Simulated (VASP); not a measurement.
# W2O (Pn-3m) in VASP: single point with PBE

Aim: the single point of W2O with PBE.

Program: VASP 6.6.1. These are calculated values, not measurements. Logs are shortened: lines on timing, memory, paths and dates and some standing lists are left out, and cuts for length are marked.

### 1 The cell of the first run

It takes space group Pn-3m (No. 224, cubic). Conventional cell: a = 4.458 Å, b = 4.458 Å, c = 4.458 Å, α = 90.00°, β = 90.00°, γ = 90.00°. Within 2.6 Å of W (site symmetry -3m) lie 2 O at 1.93 Å. Within 2.6 Å of O (site symmetry -43m) lie 4 W at 1.93 Å.

The cell was generated, and may not be a known phase.

### 2 Single point, PBE

The input, INCAR:

```
SYSTEM = W2O
ALGO     = Normal         ! electronic algorithm
EDIFF    = 1E-6           ! SCF threshold, eV
ENCUT    = 600            ! plane-wave cutoff, eV
GGA      = PE             ! functional
GGA_COMPAT= .FALSE.      
ISIF     = 2              ! what is computed and relaxed
ISMEAR   = 0              ! smearing method
LASPH    = .TRUE.         ! aspherical terms in the spheres
LCHARG   = .FALSE.        ! write CHGCAR
LREAL    = .FALSE.        ! projectors in reciprocal space
LWAVE    = .FALSE.        ! write WAVECAR
NBANDS   = 43             ! bands
NELM     = 120            ! most SCF steps
PREC     = Accurate       ! precision mode
SIGMA    = 0.2            ! smearing width, eV
```

The input, KPOINTS:

```
k-points
0
G
  4 4 4
  0 0 0
```

The input, POSCAR:

```
W2O
1.0
    4.4576358817      0.0000000000      0.0000000000
    0.0000000000      4.4576358817      0.0000000000
    0.0000000000      0.0000000000      4.4576358817
W O
4 2
Direct
    0.2500000000      0.2500000000      0.2500000000
    0.7500000000      0.7500000000      0.2500000000
    0.2500000000      0.7500000000      0.7500000000
    0.7500000000      0.2500000000      0.7500000000
    0.0000000000      0.0000000000      0.0000000000
    0.5000000000      0.5000000000      0.5000000000
```

Potentials or basis: VASP PAW PBE potentials, release 64 (W_sv, O).

Started as:

```console
$ cat potpaw_PBE.64/W_sv/POTCAR potpaw_PBE.64/O/POTCAR > POTCAR
$ mpirun -np 1 vasp_std > vasp.out
```

OUTCAR:

```text
SYSTEM = W2O
   EDIFF = 1E-6
   ENCUT = 600
   GGA = PE
   ISIF = 2
   ISMEAR = 0
   LASPH = .TRUE.
   LREAL = .FALSE.
   NELM = 120
   PREC = Accurate

 ion  position               nearest neighbor table
   1  0.250  0.250  0.250-   5 1.93   6 1.93   4 3.15   2 3.15   3 3.15   3 3.15   4 3.15   2 3.15
                             3 3.15   3 3.15   2 3.15   4 3.15   4 3.15   2 3.15
   2  0.750  0.750  0.250-   5 1.93   6 1.93   4 3.15   1 3.15   3 3.15   3 3.15   4 3.15   1 3.15
                             4 3.15   4 3.15   1 3.15   3 3.15   3 3.15   1 3.15
   3  0.250  0.750  0.750-   5 1.93   6 1.93   4 3.15   1 3.15   2 3.15   1 3.15   2 3.15   1 3.15
                             4 3.15   1 3.15   2 3.15   4 3.15   2 3.15   4 3.15
   4  0.750  0.250  0.750-   5 1.93   6 1.93   3 3.15   1 3.15   2 3.15   1 3.15   2 3.15   2 3.15
                             3 3.15   2 3.15   1 3.15   3 3.15   1 3.15   3 3.15
   5  0.000  0.000  0.000-   1 1.93   2 1.93   3 1.93   4 1.93
   6  0.500  0.500  0.500-   1 1.93   2 1.93   3 1.93   4 1.93

  LATTYP: Found a simple cubic cell.
 ALAT       =     4.4576358817

  Lattice vectors:

 A1 = (   4.4576358817,   0.0000000000,   0.0000000000)
 A2 = (   0.0000000000,   4.4576358817,   0.0000000000)
 A3 = (   0.0000000000,   0.0000000000,   4.4576358817)

Analysis of symmetry for initial positions (statically):
=====================================================================
 Subroutine PRICEL returns:
 Original cell was already a primitive cell.

 Routine SETGRP: Setting up the symmetry group for a
 simple cubic supercell.

 Subroutine GETGRP returns: Found 48 space group operations
 (whereof 24 operations were pure point group operations)
 out of a pool of 48 trial point group operations.

The static configuration has the point symmetry T_d .
 The point group associated with its full space group is O_h .

Analysis of symmetry for dynamics (positions and initial velocities):
=====================================================================
 Subroutine PRICEL returns:
 Original cell was already a primitive cell.

 Routine SETGRP: Setting up the symmetry group for a
 simple cubic supercell.

 Subroutine GETGRP returns: Found 48 space group operations
 (whereof 24 operations were pure point group operations)
 out of a pool of 48 trial point group operations.

The dynamic configuration has the point symmetry T_d .
 The point group associated with its full space group is O_h .

 Subroutine INISYM returns: Found 48 space group operations
 (whereof 24 operations are pure point group operations),
 and found     1 'primitive' translations

----------------------------------------------------------------------------------------

                                     Primitive cell

  volume of cell :      88.5755

  direct lattice vectors                    reciprocal lattice vectors
     4.457635882  0.000000000  0.000000000     0.224334160  0.000000000  0.000000000
     0.000000000  4.457635882  0.000000000     0.000000000  0.224334160  0.000000000
     0.000000000  0.000000000  4.457635882     0.000000000  0.000000000  0.224334160

  length of vectors
     4.457635882  4.457635882  4.457635882     0.224334160  0.224334160  0.224334160

  position of ions in fractional coordinates (direct lattice)
     0.250000000  0.250000000  0.250000000
     0.750000000  0.750000000  0.250000000
     0.250000000  0.750000000  0.750000000
     0.750000000  0.250000000  0.750000000
     0.000000000  0.000000000  0.000000000
     0.500000000  0.500000000  0.500000000

  ion indices of the primitive-cell ions
   primitive index   ion index
                 1           1
                 2           2
                 3           3
                 4           4
                 5           5
                 6           6

----------------------------------------------------------------------------------------

 KPOINTS: k-points

Automatic generation of k-mesh.
 Grid dimensions read from file:
 generate k-points for:    4    4    4

 Generating k-lattice:

  Cartesian coordinates                     Fractional coordinates (reciprocal lattice)
     0.056083540  0.000000000  0.000000000     0.250000000  0.000000000  0.000000000
     0.000000000  0.056083540  0.000000000     0.000000000  0.250000000  0.000000000
     0.000000000  0.000000000  0.056083540     0.000000000  0.000000000  0.250000000

  Length of vectors
     0.056083540  0.056083540  0.056083540

  Shift w.r.t. Gamma in fractional coordinates (k-lattice)
     0.000000000  0.000000000  0.000000000

 Subroutine IBZKPT returns following result:
 ===========================================

 Found     10 irreducible k-points:

 Following reciprocal coordinates:
            Coordinates               Weight
  0.000000  0.000000  0.000000      1.000000
  0.250000  0.000000  0.000000      6.000000
  0.500000  0.000000  0.000000      3.000000
  0.250000  0.250000  0.000000     12.000000
  0.500000  0.250000  0.000000     12.000000
  0.500000  0.500000  0.000000      3.000000
  0.250000  0.250000  0.250000      8.000000
  0.500000  0.250000  0.250000     12.000000
  0.500000  0.500000  0.250000      6.000000
  0.500000  0.500000  0.500000      1.000000
   k-points           NKPTS =     10   k-points in BZ     NKDIM =     10   number of bands    NBANDS=     43
   number of dos      NEDOS =    301   number of ions     NIONS =      6
   total plane-waves  NPLWV =  46656
   dimension x,y,z NGX =    36 NGY =   36 NGZ =   36
   dimension x,y,z NGXF=    72 NGYF=   72 NGZF=   72
   ions per type =               4   2
   NGX,Y,Z   is equivalent  to a cutoff of  13.43, 13.43, 13.43 a.u.
   NGXF,Y,Z  is equivalent  to a cutoff of  26.85, 26.85, 26.85 a.u.
 SYSTEM =  W2O
   PREC   = accura    normal or accurate (medium, high low for compatibility)
   ISTART =      0    job   : 0-new  1-cont  2-samecut
   ICHARG =      2    charge: 1-file 2-atom 10-const
   ISPIN  =      1    spin polarized calculation?
   LNONCOLLINEAR =      F non collinear calculations
   LSORBIT =      F    spin-orbit coupling
   LASPH  =      T    aspherical Exc in radial PAW
   ENCUT  =  600.0 eV  44.10 Ry    6.64 a.u.   8.90  8.90  8.90*2*pi/ulx,y,z
   NELM   =    120;   NELMIN=  2; NELMDL= -5     # of ELM steps
   EDIFF  = 0.1E-05   stopping-criterion for ELM
   LREAL  =      F    real-space projection
   EDIFFG = 0.1E-04   stopping-criterion for IOM
   NSW    =      0    number of steps for IOM
   IBRION =     -1    ionic relax: 0-MD 1-quasi-New 2-CG
   NFREE  =      0    steps in history (QN), initial steepest desc. (CG)
   ISIF   =      2    stress and relaxation
   ISYM   =      2    0-nonsym 1-usesym 2-fastsym
   POTIM  = 0.5000    time-step for ionic-motion
   TEBEG  =    0.0;   TEEND  =   0.0 temperature during run
   PSTRESS=    0.0 pullay stress
   NELECT =      68.0000    total number of electrons
   NUPDOWN=      -1.0000    fix difference up-down
   EMIN   =  10.00;   EMAX   =-10.00  energy-range for DOS
   EFERMI =   0.00;   METHOD = LEGACY
   ISMEAR =     0;   SIGMA  =   0.20  broadening in eV -4-tet -1-fermi 0-gaus
   EFERMI_NEDOS =   21; number of points for ismear=-14 and -15
   IALGO  =     38    algorithm
   IMIX   =      4    mixing-type and parameters
     AMIX     =   0.40;   BMIX     =  1.00
     AMIX_MAG =   1.60;   BMIX_MAG =  1.00
  volume/ion in A,a.u.               =      14.76        99.62
  Fermi-wavevector in a.u.,A,eV,Ry     =   1.499017  2.832731 30.572996  2.247052
  Thomas-Fermi vector in A             =   2.610701
   LORBIT       =      0    0 simple, 1 ext, 2 COOP (PROOUT), +10 PAW based schemes
   GGA     = PE    functional components
   LHFCALC =     F    Hartree Fock is set to
   AEXX    =    0.0000 exact exchange contribution
   IVDW    =     0    specifies the selected vdW correction
   LEPSILON=     F    determine dielectric tensor
   LRPA    =     F    only Hartree local field effects (RPA)
 non-spin polarized calculation
 Gauss-broadening in eV      SIGMA  =   0.20
  energy-cutoff  :      600.00
  volume of cell :       88.58
 maximum number of plane-waves:      3016
 NGX is ok and might be reduce to    36
   NGX = 17   NGY = 17   NGZ = 17

 number of electron      68.0000000 magnetization

 Free energy of the ion-electron system (eV)
  ---------------------------------------------------
  ext. energy  EPLUGINS =         0.00000000
  ---------------------------------------------------
  free energy    TOTEN  =       -60.83828980 eV

  energy without entropy =      -60.71854744  energy(sigma->0) =      -60.77841862

 E-fermi :   9.2289     XC(G=0): -12.5488

 val. band max:        9.2229607599   @ k =   0.5000   0.0000   0.0000
 cond. band min:       9.2709829824   @ k =   0.2500   0.0000   0.0000
 fundamental gap:      0.0480222225
 Fermi energy:         9.2288753436

 k-point     1 :       0.0000    0.0000    0.0000
  band No.  band energies     occupation
      1     -65.6765      2.00000
      2     -65.6370      2.00000
      3     -65.6370      2.00000
      4     -65.6370      2.00000
      5     -30.9118      2.00000
      6     -30.2933      2.00000
[... 35 lines left out ...]
     42      12.2526      0.00000
     43      12.2526      0.00000

 k-point     2 :       0.2500    0.0000    0.0000
  band No.  band energies     occupation
      1     -65.6706      2.00000
      2     -65.6427      2.00000
      3     -65.6369      2.00000
      4     -65.6369      2.00000
      5     -30.8257      2.00000
      6     -30.3881      2.00000
[... 35 lines left out ...]
     42      11.7697      0.00000
     43      13.6861      0.00000

 k-point     3 :       0.5000    0.0000    0.0000
  band No.  band energies     occupation
      1     -65.6567      2.00000
      2     -65.6567      2.00000
      3     -65.6369      2.00000
      4     -65.6369      2.00000
      5     -30.6114      2.00000
      6     -30.6114      2.00000
[... 275 lines left out ...]
      6     -30.3999      2.00000
[... 35 lines left out ...]
     42      11.6271      0.00000
     43      12.6320      0.00000

 k-point    10 :       0.5000    0.5000    0.5000
  band No.  band energies     occupation
      1     -65.6512      2.00000
      2     -65.6454      2.00000
      3     -65.6454      2.00000
      4     -65.6454      2.00000
      5     -30.9344      2.00000
      6     -30.3127      2.00000
[... 35 lines left out ...]
     42      11.8667      0.00000
     43      11.8667      0.00000

------------------------ aborting loop because EDIFF is reached ----------------------------------------

  FORCE on cell =-STRESS in cart. coord.  units (eV):
  Direction    XX          YY          ZZ          XY          YZ          ZX
  --------------------------------------------------------------------------------------
  -------------------------------------------------------------------------------------
  Total        0.6001106      0.6001106      0.6001106      0.0000000      0.0000000      0.0000000
  in kB       10.8549575     10.8549575     10.8549575      0.0000000      0.0000000      0.0000000
  external PRESSURE =      10.8549575 kB  Pullay stress =       0.0000000 kB

 VOLUME and BASIS-vectors are now :
 -----------------------------------------------------------------------------
  energy-cutoff  :      600.00
  volume of cell :       88.58
      direct lattice vectors                 reciprocal lattice vectors
     4.457635882  0.000000000  0.000000000     0.224334160  0.000000000  0.000000000
     0.000000000  4.457635882  0.000000000     0.000000000  0.224334160  0.000000000
     0.000000000  0.000000000  4.457635882     0.000000000  0.000000000  0.224334160

 POSITION                                       TOTAL-FORCE (eV/Angst)
 -----------------------------------------------------------------------------------
      1.11441      1.11441      1.11441        -0.000000      0.000000      0.000000
      3.34323      3.34323      1.11441        -0.000000      0.000000     -0.000000
      1.11441      3.34323      3.34323         0.000000     -0.000000     -0.000000
      3.34323      1.11441      3.34323        -0.000000     -0.000000      0.000000
      0.00000      0.00000      0.00000         0.000000      0.000000     -0.000000
      2.22882      2.22882      2.22882         0.000000      0.000000     -0.000000
 -----------------------------------------------------------------------------------
    total drift:                                0.000000      0.000000      0.000000

  FREE ENERGIE OF THE ION-ELECTRON SYSTEM (eV)
  ---------------------------------------------------
  free  energy   TOTEN  =       -60.8382898010 eV

  energy  without entropy=      -60.7185474431  energy(sigma->0) =      -60.77841862
```

Run time: 46 s. Hardware: 1 thread of Intel Xeon 8481C, shared host; peak memory 0.22 GiB.

Results:

```yaml
Free_energy: -60.8383 eV
Pressure: 1.1 GPa
Band_gap_on_the_k_mesh: zero (bands 34 and 35 overlap by 1.54 eV)
```

Caveat: spin-orbit coupling is left out, which moves the levels of the heavy elements.

The gap in the log of VASP goes by the Fermi energy; the results here count the filled bands.